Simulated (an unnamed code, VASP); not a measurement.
## MgO2: VASP beside the unnamed code

The input INCAR:

```
SYSTEM = MgO2
PREC = Accurate
ENCUT = 520
EDIFF = 1E-6
ISMEAR = 0
SIGMA = 0.05
LREAL = .FALSE.
LASPH = .TRUE.
NELM = 60
ALGO = Normal
ISIF = 2
LWAVE = .FALSE.
LCHARG = .TRUE.
GGA = PS
LELF = .TRUE.
LVHAR = .TRUE.
NBANDS = 14
```

The input KPOINTS:

```
regular mesh
0
G
  12 12 12
  0 0 0
```

Contents of POSCAR:

```
MgO2
1.0
    1.6288324313      0.9404068427      3.5987982411
   -1.6288324313      0.9404068427      3.5987982411
    0.0000000000     -1.8808136853      3.5987982411
Mg O
1 2
Direct
    0.0000000000      0.0000000000      0.0000000000
    0.4287860000      0.4287860000      0.4287860000
    0.5712140000      0.5712140000      0.5712140000
```

Input for the unnamed code:

```yaml
crystal:
  lattice:
    - [1.6288324313, 0.9404068427, 3.5987982411]
    - [-1.6288324313, 0.9404068427, 3.5987982411]
    - [0.0, -1.8808136853, 3.5987982411]
  atoms:
    - { symbol: Mg, position: [0.0, 0.0, 0.0] }
    - { symbol: O, position: [0.428786, 0.428786, 0.428786] }
    - { symbol: O, position: [0.571214, 0.571214, 0.571214] }
basis:
  ecutwfc: 420
kpoints:
  mp_grid: { grid: [12, 12, 12] }
hamiltonian:
  xc: pbesol
scf:
  occupations: { method: gaussian, width: 0.05 }
output:
  forces: true
  stress: true
  eigenvalues: true
```

Change from the starting cell: strain +0.015 along x and y, +0.030 along z, atoms carried along.

Alike in both runs: task single point; functional PBEsol; k mesh 12 × 12 × 12; occupations gaussian, width 0.05 eV; no spin polarisation.

```csv
,VASP,unnamed code
version,VASP 6.6.1,unnamed code
potentials or method,"VASP PAW PBE potentials, release 64 (Mg, O)","scalar-relativistic, plane waves, PAW"
plane-wave cutoff (eV),520,420
valence electrons in the cell,14,22
```

The unnamed code gave:

```
gap on the k mesh at the Fermi level (eV)                     : 1.70
least direct gap on the mesh (eV)                             : 1.70
pressure (GPa)                                                : -11.7
traceless stress, the component that is largest in VASP (GPa) : -8.06
rms of the force components (eV/Å)                            : 0.368
```

Question: Which values does VASP return?

Answer: gap on the k mesh at the Fermi level (eV): 1.67; least direct gap on the mesh (eV): 1.67; pressure (GPa): -11.9; traceless stress, the component that is largest in VASP (GPa): -7.31; rms of the force components (eV/Å): 0.304.

VASP's potentials were made for PBE, not for PBEsol. Atom by atom the forces differ by 0.065 eV/Å (rms over components). VASP's potentials hold 14 valence electrons a cell and the unnamed code's 22, so a difference there can come from the potentials and not from the codes.

Time and hardware:

- unnamed code: 3.8 s of wall time on 1 thread of an Arm Neoverse V2, started by `dft run input.yaml --threads 1 --pin off --max-ram 2560MiB --backend cpu --events-out ev --progress --plain --runs-dir out`.

Each run was timed once on a shared host, so it is rough. A run may also have computed things that aren't shown. The unnamed code was a development build. These times show the scale of the cost.
